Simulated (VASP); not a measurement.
Ho2O: relaxation of cell and atoms with PBE

Crystal: Ho2O.

```
CELL_PARAMETERS angstrom
3.86515 0.00000 0.00000
-1.93258 3.34732 0.00000
0.00000 0.00000 10.11108
ATOMIC_POSITIONS crystal
Ho 0.00000 0.00000 0.38639
Ho 0.00000 0.00000 0.88639
Ho 0.33333 0.66667 0.77087
Ho 0.66667 0.33333 0.27087
O 0.00000 0.00000 0.10300
O 0.00000 0.00000 0.60300
```

The cell was generated, and may not be a known phase.

* Program: VASP 6.6.1
* Task: relaxation of cell and atoms
* Functional: PBE
* Potentials or basis: VASP PAW PBE potentials, release 64 (Ho_3, O), 4f in core
* Cutoff: 600 eV
* k mesh: 5 × 5 × 2
* Occupations: gaussian, width 0.2 eV
* Spin: no spin polarisation
* Dipole correction: no
* Further INCAR settings: ALGO = Normal; EDIFF = 1e-07; IBRION = 2; EDIFFG = -0.08; NSW = 36; ISIF = 3

- Relaxed volume: 22.46 Å³/atom
- Relaxed cell: a = 3.784 Å, b = 3.784 Å, c = 10.871 Å, α = 90.00°, β = 90.00°, γ = 120.00°
- Space group after relaxing (to 0.1 Å): P6_3mc (No. 186)
- Energy gained by relaxing: 2179.4 meV/atom
- Ionic steps: 15
- Pressure after relaxing: -0.2 GPa
- Largest force after relaxing: 0.062 eV/Å
- Band gap on the k mesh: zero (bands 24 and 25 overlap by 1.48 eV)

Forces on the atoms (eV/Å):
```
Ho   0.000  0.000 -0.062
Ho   0.000  0.000 -0.062
Ho   0.000  0.000  0.030
Ho   0.000  0.000  0.030
O    0.000  0.000  0.031
O    0.000  0.000  0.031
```

Stress tensor (GPa, compression positive):
```
-0.39  0.00  0.00
 0.00 -0.39  0.00
 0.00  0.00  0.27
```

Step by step:
| step | energy change (eV) | largest force (eV/Å) | pressure (GPa) | volume (Å³) |
| --- | --- | --- | --- | --- |
| 1 | 0.0000 | 7.3518 | 3.44 | 130.82 |
| 2 | -6.4982 | 5.7157 | 6.69 | 139.09 |
| 3 | -6.2807 | 13.4660 | 15.13 | 142.23 |
| 4 | -6.7616 | 8.0714 | 9.18 | 140.41 |
| 5 | -9.8414 | 3.4106 | -1.52 | 151.24 |
| 6 | -10.7509 | 1.3128 | -6.81 | 160.42 |
| 7 | -10.7959 | 0.9894 | -7.67 | 162.59 |
| 8 | -11.4011 | 0.9898 | -6.39 | 154.28 |
| 9 | -12.5370 | 1.0742 | 2.16 | 130.73 |
| 10 | -12.5513 | 1.1466 | 5.61 | 125.60 |
| 11 | -12.8501 | 0.5333 | 5.59 | 125.05 |
| 12 | -12.8654 | 0.3452 | 6.98 | 124.46 |
| 13 | -13.0742 | 0.0927 | 0.04 | 134.46 |
| 14 | -13.0741 | 0.0886 | -0.22 | 134.69 |
| 15 | -13.0765 | 0.0619 | -0.17 | 134.79 |

Final structure:
```
Ho O
1.0
     3.78368    0.00000    0.00000
    -1.89184    3.27676    0.00000
     0.00000    0.00000   10.87150
Ho O
4 2
Direct
  0.00000 0.00000 0.42521
  0.00000 0.00000 0.92521
  0.33333 0.66667 0.67208
  0.66667 0.33333 0.17208
  0.00000 0.00000 0.16298
  0.00000 0.00000 0.66298
```

Levels at points of the mesh, in eV from the Fermi level:
| k point | band 22 | band 23 | band 24 | band 25 | band 26 | band 27 |
| --- | --- | --- | --- | --- | --- | --- |
| (0.00, 0.00, 0.00) | -2.83 | -0.77 | 1.24 | 1.24 | 1.28 | 1.92 |
| (0.00, 0.00, 0.50) | -3.54 | 0.30 | 0.30 | 1.53 | 1.53 | 1.53 |

Run time: 11 min on 1 thread of Intel(R) Xeon(R) 6975P-C (Granite Rapids) (shared host), peak memory 0.33 GiB.

Caveat: the k points lie up to 0.38 Å⁻¹ apart in the final cell, too coarse for converged energies and pressures of a metal; spin-orbit coupling is left out, which moves the levels of the heavy elements; the 4f electrons are frozen in the core, so they carry no moment and show no levels; the run has no spin polarisation; the relaxation stopped at a loose force limit of 0.08 eV/Å, so its end isn't a converged minimum. With open d or f shells a metallic result of PBE can be an artefact of self-interaction; +U or a hybrid may open a gap.
